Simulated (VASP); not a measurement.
# Si8O in VASP: single point with PBE+D3(BJ)

Aim: the single point of Si8O with PBE+D3(BJ).

Program: VASP 6.6.1. These are calculated values, not measurements. Logs are shortened: lines on timing, memory, paths and dates and some standing lists are left out, and cuts for length are marked.

**1. The cell of the first run**

The cell holds a slab with vacuum, 9 atoms: a = 3.816 Å, b = 6.313 Å, c = 21.332 Å, α = 90.00°, β = 90.00°, γ = 90.00°.

**2. Single point, PBE+D3(BJ), collinear spin, ferromagnetic start**

INCAR reads:

```
PREC     = Accurate       # precision mode
ENCUT    = 520            # plane-wave cutoff, eV
EDIFF    = 1E-6           # SCF threshold, eV
ISMEAR   = 0              # smearing method
SIGMA    = 0.05           # smearing width, eV
LREAL    = F              # projectors in reciprocal space
LASPH    = T              # aspherical terms in the spheres
NELM     = 150            # most SCF steps
ALGO     = Normal         # electronic algorithm
ISIF     = 2              # what is computed and relaxed
LWAVE    = F              # write WAVECAR
LCHARG   = F              # write CHGCAR
ISPIN    = 2              # spin polarisation
MAGMOM   = 0 0 0 0 0 0 0 0 2 # initial moments
LORBIT   = 11             # projections on sites
LDIPOL   = T            
IDIPOL   = 3            
DIPOL    = 0.5 0.5 0.311
GGA      = PE             # functional
IVDW     = 12             # dispersion correction
NBANDS   = 33             # bands
```

KPOINTS reads:

```
regular mesh
0
Gamma
  7 4 1
```

POSCAR reads:

```
Si8O
1.0
    3.8155170209      0.0000000000      0.0000000000
    0.0000000000      6.3129357835      0.0000000000
    0.0000000000      0.0000000000     21.3318711348
Si O
8 1
Direct
    0.0000000000      0.9369021389      0.1875128522
    0.0000000000      0.5630978611      0.1875128522
    0.5000000000      0.4369021389      0.2391466205
    0.5000000000      0.0630978611      0.2391466205
    0.5000000000      0.9332664455      0.3430438269
    0.5000000000      0.5667335545      0.3430438269
    0.0000000000      0.4266292811      0.3858954089
    0.0000000000      0.0733707189      0.3858954089
    0.3333333333      0.4266292811      0.4890274777
```

Potentials or basis: VASP PAW PBE potentials, release 64 (Si, O).

Launch:

```sh
$ cat potpaw_PBE.64/Si/POTCAR potpaw_PBE.64/O/POTCAR > POTCAR
$ mpirun -np 1 vasp_std > vasp.out
```

OUTCAR:

```text
PREC = Accurate
   ENCUT = 520
   EDIFF = 1E-6
   ISMEAR = 0
   LREAL = F
   LASPH = T
   NELM = 150
   ISIF = 2
   ISPIN = 2
   LORBIT = 11
   GGA = PE
   IVDW = 12
 IVDW          = 12

 ion  position               nearest neighbor table
   1  0.000  0.937  0.188-   4 2.34   4 2.34   2 2.36
   2  0.000  0.563  0.188-   3 2.34   3 2.34   1 2.36
   3  0.500  0.437  0.239-   2 2.34   2 2.34   4 2.36   6 2.36
   4  0.500  0.063  0.239-   1 2.34   1 2.34   3 2.36   5 2.36
   5  0.500  0.933  0.343-   8 2.29   8 2.29   6 2.31   4 2.36
   6  0.500  0.567  0.343-   7 2.29   7 2.29   5 2.31   3 2.36
   7  0.000  0.427  0.386-   8 2.23   6 2.29   6 2.29   9 2.54
   8  0.000  0.073  0.386-   7 2.23   5 2.29   5 2.29
   9  0.333  0.427  0.489-   7 2.54

  LATTYP: Found a simple orthorhombic cell.
 ALAT       =     3.8155170209
 B/A-ratio  =     1.6545426869
 C/A-ratio  =     5.5908205934

  Lattice vectors:

 A1 = (   3.8155170209,   0.0000000000,   0.0000000000)
 A2 = (   0.0000000000,   6.3129357835,   0.0000000000)
 A3 = (   0.0000000000,   0.0000000000,  21.3318711348)

Analysis of symmetry for initial positions (statically):
=====================================================================
 Subroutine PRICEL returns:
 Original cell was already a primitive cell.

 Routine SETGRP: Setting up the symmetry group for a
 simple orthorhombic supercell.

 Subroutine GETGRP returns: Found  1 space group operations
 (whereof  1 operations were pure point group operations)
 out of a pool of  8 trial point group operations.

The static configuration has the point symmetry C_1 .

Analysis of symmetry for dynamics (positions and initial velocities):
=====================================================================
 Subroutine PRICEL returns:
 Original cell was already a primitive cell.

 Routine SETGRP: Setting up the symmetry group for a
 simple orthorhombic supercell.

 Subroutine GETGRP returns: Found  1 space group operations
 (whereof  1 operations were pure point group operations)
 out of a pool of  8 trial point group operations.

The dynamic configuration has the point symmetry C_1 .

Analysis of structural, dynamic, and magnetic symmetry:
=====================================================================
 Subroutine PRICEL returns:
 Original cell was already a primitive cell.

 Routine SETGRP: Setting up the symmetry group for a
 simple orthorhombic supercell.

 Subroutine GETGRP returns: Found  1 space group operations
[... 158 lines left out ...]

 E-fermi :  -2.1758     XC(G=0):  -3.8701

 val. band max:       -2.1915599641   @ k =   0.2857   0.0000   0.0000
 cond. band min:      -2.1746177289   @ k =   0.2857   0.2500   0.0000
 fundamental gap:      0.0169422352
 Fermi energy:        -2.1758017405

 spin component 1

 k-point     1 :       0.0000    0.0000    0.0000
  band No.  band energies     occupation
      1     -19.1357      1.00000
      2     -13.7619      1.00000
      3     -12.4377      1.00000
      4     -11.3982      1.00000
      5      -9.9959      1.00000
      6      -9.3487      1.00000
[... 499 lines left out ...]
     30       2.8572      0.00000
     31       3.1074      0.00000
 Fermi energy:        -2.1758017405

 spin component 2

 k-point     1 :       0.0000    0.0000    0.0000
  band No.  band energies     occupation
      1     -17.0773      1.00000
      2     -13.7493      1.00000
      3     -12.4324      1.00000
      4     -11.3906      1.00000
      5      -9.9909      1.00000
      6      -9.3287      1.00000
[... 499 lines left out ...]
     30       2.8830      0.00000
     31       3.1303      0.00000
 [bands above 31 left out]

------------------------ aborting loop because EDIFF is reached ----------------------------------------

 vacuum level on the upper side and lower side of the slab       (xc-potential included)         1.080        -1.152

 Edisp (eV)   -2.17470

 E8    (eV) :    -0.9341

  FORCE on cell =-STRESS in cart. coord.  units (eV):
  Direction    XX          YY          ZZ          XY          YZ          ZX
  --------------------------------------------------------------------------------------
  -------------------------------------------------------------------------------------
  Total      -0.17686    -0.10708    -4.98246    -0.13611    -0.35125    -2.32052
  in kB      -0.55147    -0.33389   -15.53606    -0.42440    -1.09525    -7.23572
  external pressure =       -5.47 kB  Pullay stress =        0.00 kB

 VOLUME and BASIS-vectors are now :
 -----------------------------------------------------------------------------
  energy-cutoff  :      520.00
  volume of cell :      513.82
      direct lattice vectors                 reciprocal lattice vectors
     3.815517021  0.000000000  0.000000000     0.262087679  0.000000000  0.000000000
     0.000000000  6.312935784  0.000000000     0.000000000  0.158404906  0.000000000
     0.000000000  0.000000000 21.331871135     0.000000000  0.000000000  0.046878213

 POSITION                                       TOTAL-FORCE (eV/Angst)
 -----------------------------------------------------------------------------------
      0.00000      5.91460      4.00000        -0.001574     -0.688637      0.520832
      0.00000      3.55480      4.00000         0.030435      0.690081      0.557779
      1.90776      2.75814      5.10144         0.078095     -0.008747     -0.553890
      1.90776      0.39833      5.10144         0.003015      0.043956     -0.644593
      1.90776      5.89165      7.31777         0.000943     -0.009503      0.088374
      1.90776      3.57775      7.31777        -0.150276      0.132593     -0.096705
      0.00000      2.69328      8.23187         0.945016      0.316103      1.860028
      0.00000      0.46318      8.23187         0.040286     -0.419665      0.151036
      1.27184      2.69328     10.43187        -0.945941     -0.056183     -1.882861
 -----------------------------------------------------------------------------------
    total drift:                                0.000025     -0.000117      0.000129

  FREE ENERGIE OF THE ION-ELECTRON SYSTEM (eV)
  ---------------------------------------------------
  free  energy   TOTEN  =       -44.7780650401 eV

  energy  without entropy=      -44.7684419384  energy(sigma->0) =      -44.77325349

 vacuum level on the upper side and lower side of the slab         4.837         2.557

 total charge

# of ion       s       p       d       tot
------------------------------------------
    1        0.793   0.848   0.000   1.641
    2        0.792   0.850   0.000   1.642
    3        0.760   0.912   0.000   1.671
    4        0.765   0.902   0.000   1.667
    5        0.760   0.944   0.000   1.704
    6        0.763   0.945   0.000   1.708
    7        0.775   0.859   0.000   1.634
    8        0.793   0.895   0.000   1.687
    9        1.613   3.021   0.000   4.634
--------------------------------------------------
tot          7.812  10.176   0.000  17.989

 magnetization (x)

# of ion       s       p       d       tot
------------------------------------------
    1       -0.004  -0.016   0.000  -0.021
    2       -0.000   0.002   0.000   0.002
    3       -0.001  -0.004   0.000  -0.005
    4        0.001   0.001   0.000   0.003
    5       -0.001   0.001   0.000   0.000
    6       -0.002   0.004   0.000   0.003
    7       -0.001  -0.026   0.000  -0.027
    8        0.010   0.041   0.000   0.051
    9        0.010   1.010   0.000   1.020
--------------------------------------------------
tot          0.011   1.014   0.000   1.025
```

OSZICAR:

```text
N       E                     dE             d eps       ncg     rms          rms(c)
DAV:   1     0.197330429826E+03    0.19733E+03   -0.12088E+04  1980   0.829E+02
DAV:   2    -0.155702425397E+02   -0.21290E+03   -0.20357E+03  2811   0.159E+02
DAV:   3    -0.438424239896E+02   -0.28272E+02   -0.26972E+02  2507   0.530E+01
[... 50 lines left out ...]
DAV:  54    -0.426033582243E+02   -0.57310E-05   -0.31260E-07  1664   0.293E-03    0.243E-03
DAV:  55    -0.426033600007E+02   -0.17765E-05   -0.10190E-07  1549   0.132E-03    0.216E-03
DAV:  56    -0.426033621572E+02   -0.21565E-05   -0.63986E-07  1615   0.199E-03    0.695E-04
DAV:  57    -0.426033638086E+02   -0.16514E-05   -0.86453E-08  1592   0.139E-03    0.443E-04
DAV:  58    -0.426033642633E+02   -0.45466E-06   -0.19570E-08  1583   0.699E-04
   1 F= -.44778065E+02 E0= -.44773253E+02  d E =-.962310E-02  mag=     1.2821
```

It took 17 min on 1 thread of Intel Xeon 6975P-C (Granite Rapids), shared host; peak memory 0.89 GiB.

Results:

* Free energy: -44.7781 eV
* Largest force: 2.110 eV/Å
* Net moment: 1.28 μB per cell
* Site moments: Si -0.02, +0.00, -0.01, -0.03, +0.05 (each value once); O +1.02 μB
* Valence electrons inside the program's atomic spheres: Si 1.64, 1.67, 1.70, 1.71, 1.63, 1.69 (each value once); O 4.63
* Dispersion energy per atom: -0.242 eV

Forces on the atoms (eV/Å):
```
Si  -0.002 -0.689  0.521
Si   0.030  0.690  0.558
Si   0.078 -0.009 -0.554
Si   0.003  0.044 -0.645
Si   0.001 -0.010  0.088
Si  -0.150  0.133 -0.097
Si   0.945  0.316  1.860
Si   0.040 -0.420  0.151
O   -0.946 -0.056 -1.883
```
